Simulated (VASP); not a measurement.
Wanted: the native input for a VASP 6.6.1 run.

```
Task                   : single point
Functional             : PBE
Potentials or basis    : VASP PAW PBE potentials, release 64 (O, Sr_sv, Se)
Cutoff                 : 600 eV
k mesh                 : 4 × 4 × 4
Occupations            : gaussian, width 0.01 eV
Spin                   : no spin polarisation
Dipole correction      : no
Further INCAR settings : ALGO = Normal; EDIFF = 1e-06; NBANDS = 24
```

The structure of Sr2SeO lies in POSCAR:

```
Sr2SeO
1.0
    4.1315931181      0.0000000000      0.0000000000
    0.0000000000      4.1315931181      0.0000000000
    0.0000000000      0.0000000000      5.8507434921
O Sr Se
1 2 1
Direct
    0.0000000000      0.0000000000      0.0000000000
    0.0000000000      0.0000000000      0.5000000000
    0.5000000000      0.5000000000      0.0000000000
    0.5000000000      0.5000000000      0.5000000000
```

One way to write it, as run:

INCAR

```
SYSTEM = Sr2SeO
  ALGO = Normal
  EDIFF = 1E-6
  ENCUT = 600
  GGA = PE
  GGA_COMPAT = .FALSE.
  ISIF = 2
  ISMEAR = 0
  LASPH = .TRUE.
  LCHARG = .FALSE.
  LREAL = .FALSE.
  LWAVE = .FALSE.
  NBANDS = 24
  NELM = 120
  PREC = Accurate
  SIGMA = 0.01
```

KPOINTS

```
k-points
0
G
  4 4 4
  0 0 0
```

Potentials or basis: VASP PAW PBE potentials, release 64 (O, Sr_sv, Se).

The run is started by

```bash
$ cat potpaw_PBE.64/O/POTCAR potpaw_PBE.64/Sr_sv/POTCAR potpaw_PBE.64/Se/POTCAR > POTCAR
$ mpirun -np 1 vasp_std > vasp.out
```

Results of the run:

```
Pressure               : 1.0 GPa
Band gap on the k mesh : 1.97 eV
```

Wall time 50 s on 1 thread of Intel Xeon 8481C, with other jobs on the host, peak memory 0.26 GiB.
